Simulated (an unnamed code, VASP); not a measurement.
## Two plane-wave programs on B2O

INCAR

```
SYSTEM = B2O
  PREC = Accurate
  ENCUT = 520
  EDIFF = 1E-7
  ISMEAR = 0
  SIGMA = 0.15
  LREAL = .FALSE.
  LASPH = .TRUE.
  NELM = 60
  ALGO = Fast
  ISIF = 2
  LWAVE = .FALSE.
  LCHARG = .TRUE.
  GGA = PE
  IVDW = 12
  LELF = .TRUE.
  LVHAR = .TRUE.
  NBANDS = 21
```

Contents of KPOINTS:

```
regular mesh
0
G
  21 21 6
  0 0 0
```

The input POSCAR:

```
B2O
1.0
    2.4122822226      0.0000000000      0.0000000000
   -1.2061411113      2.0890976859      0.0000000000
    0.0000000000      0.0000000000     10.3462784527
B O
4 2
Direct
    0.0000000000      0.0000000000      0.4099026039
    0.0000000000      0.0000000000      0.5900973961
    0.6666666667      0.3333333333      0.0293462865
    0.3333333333      0.6666666667      0.9706537135
    0.6666666667      0.3333333333      0.3525784977
    0.3333333333      0.6666666667      0.6474215023
```

Input for the unnamed code:

```yaml
crystal:
  lattice:
    - [2.4122822226, 0.0, 0.0]
    - [-1.2061411113, 2.0890976859, 0.0]
    - [0.0, 0.0, 10.3462784527]
  atoms:
    - { symbol: B, position: [0.0, 0.0, 0.4099026039] }
    - { symbol: B, position: [0.0, 0.0, 0.5900973961] }
    - { symbol: B, position: [0.6666666667, 0.3333333333, 0.0293462865] }
    - { symbol: B, position: [0.3333333333, 0.6666666667, 0.9706537135] }
    - { symbol: O, position: [0.6666666667, 0.3333333333, 0.3525784977] }
    - { symbol: O, position: [0.3333333333, 0.6666666667, 0.6474215023] }
basis:
  ecutwfc: 520.0
kpoints:
  mp_grid: { grid: [21, 21, 6] }
hamiltonian:
  xc: pbe
  dispersion: d3bj
scf:
  occupations: { method: gaussian, width: 0.15 }
output:
  forces: true
  stress: true
  eigenvalues: true
```

Alike in both runs: task single point; functional PBE; dispersion D3(BJ); k mesh 21 × 21 × 6; occupations gaussian, width 0.15 eV; no spin polarisation.

|  | VASP | unnamed code |
| --- | --- | --- |
| version | VASP 6.6.1 | unnamed code |
| potentials or method | VASP PAW PBE potentials, release 64 (B, O) | scalar-relativistic, plane waves, PAW |
| plane-wave cutoff (eV) | 520 | 520 |
| valence electrons in the cell | 24 | 24 |

|  | VASP | unnamed code | unnamed code less VASP |
| --- | --- | --- | --- |
| gap on the k mesh at the Fermi level (eV) | none | none | - |
| pressure (GPa) | 18.6 | 18.2 | -0.45 |
| traceless stress, the component that is largest in VASP (GPa) | -24.27 | -23.65 | +0.621 |
| rms of the force components (eV/Å) | 0.726 | 0.721 | -0.0050 |

Atom by atom the forces differ by 0.006 eV/Å (rms over components). A gap of «none» marks a metal or a gap that the smearing closes.

Time and hardware:

|  | unnamed code | VASP |
| --- | --- | --- |
| wall time | 8.9 s | not given |
| run on | 2 threads | 1 core |
| processor | Arm Neoverse V1 | virtual AMD Turin |
| launch command | `dft run input.yaml --threads 2 --pin off --max-ram 4096MiB --backend cpu --events-out ev --progress --plain --runs-dir out` | `mpirun -np 1 vasp_std > vasp.out` |

Each run was timed once on a host shared with other jobs, which can slow it. A run may also have computed things that aren't shown. The unnamed code was a development build.
